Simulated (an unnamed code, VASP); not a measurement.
## HgTe: VASP beside the unnamed code

Contents of POSCAR:

```
HgTe
1.0
    4.6554375016      0.0000000000      0.0000000000
   -2.3277187508      4.0317271421      0.0000000000
    0.0000000000      0.0000000000     10.4231886400
Hg Te
3 3
Direct
    0.3161415300      0.3161415300      0.0000000000
    0.0000000000      0.6838584700      0.6666666667
    0.6838584700      0.0000000000      0.3333333333
    0.4802008854      0.4855709500      0.5000000000
    0.0000000000      0.5144290500      0.1666666667
    0.5144290500      0.0000000000      0.8333333333
```

Contents of INCAR.step1:

```
ALGO = Normal
EDIFF = 1E-4
ENCUT = 520
GGA = PE
ISMEAR = 0
LASPH = True
LCHARG = False
LREAL = False
LWAVE = True
NBANDS = 36
NELM = 60
PREC = Accurate
SIGMA = 0.05
```

Contents of INCAR.step2:

```
ALGO = Normal
EDIFF = 1E-6
ENCUT = 520
ISIF = 2
ISMEAR = 0
ISTART = 1
LASPH = True
LCHARG = True
LELF = True
LMIXTAU = True
LREAL = False
LVHAR = True
LWAVE = False
METAGGA = R2SCAN
NBANDS = 36
NELM = 60
PREC = Accurate
SIGMA = 0.05
```

KPOINTS

```
k-points
0
Gamma
  6 6 4
```

Input for the unnamed code:

```yaml
crystal:
  lattice:
    - [4.6554375016, 0.0, 0.0]
    - [-2.3277187508, 4.0317271421, 0.0]
    - [0.0, 0.0, 10.42318864]
  atoms:
    - { symbol: Hg, position: [0.31614153, 0.31614153, 0.0] }
    - { symbol: Hg, position: [0.0, 0.68385847, 0.6666666667] }
    - { symbol: Hg, position: [0.68385847, 0.0, 0.3333333333] }
    - { symbol: Te, position: [0.4802008854, 0.48557095, 0.5] }
    - { symbol: Te, position: [0.0, 0.51442905, 0.1666666667] }
    - { symbol: Te, position: [0.51442905, 0.0, 0.8333333333] }
basis:
  ecutwfc: 500
kpoints:
  mp_grid: { grid: [6, 6, 4] }
hamiltonian:
  xc: r2scan
scf:
  occupations: { method: gaussian, width: 0.05 }
output:
  forces: true
  stress: true
  eigenvalues: true
```

Alike in both runs: task single point; functional r2SCAN; k mesh 6 × 6 × 4; occupations gaussian, width 0.05 eV; no spin polarisation.

```csv
,VASP,unnamed code
version,VASP 6.6.1,unnamed code
potentials or method,"VASP PAW PBE potentials, release 64 (Hg, Te), cutoff 520 eV","scalar-relativistic, plane waves, PAW"
valence electrons in the cell,54,108
```

```tsv
	VASP	unnamed code	unnamed code less VASP
gap on the k mesh at the Fermi level (eV)	0.84	0.87	+0.023
least direct gap on the mesh (eV)	1.02	1.04	+0.019
pressure (GPa)	-0.1	-0.2	-0.13
traceless stress, the component that is largest in VASP (GPa)	0.10	0.11	+0.007
rms of the force components (eV/Å)	0.035	0.040	+0.0053
```

VASP's potentials were made for PBE, not for r2SCAN. Atom by atom the forces differ by 0.014 eV/Å (rms over components). VASP's potentials hold 54 valence electrons a cell and the unnamed code's 108, so a difference there can come from the potentials and not from the codes.

Neither program's run includes spin-orbit coupling.

How long it took:

|  | VASP | unnamed code |
| --- | --- | --- |
| wall time | not given | 44 s |
| run on | 1 core | 2 threads |
| processor | virtual AMD Turin | virtual AMD Turin (Zen 5) |
| launch command | `mpirun -np 1 vasp_std > vasp.out` | `dft run input.yaml --threads 2 --pin off --max-ram 5120MiB --backend cpu --events-out ev --progress --plain --runs-dir out` |

Each time is that of a single run on a shared host, so it is rough. A time includes anything else that the run computed. The unnamed code was a development build. These times show the scale of the cost.
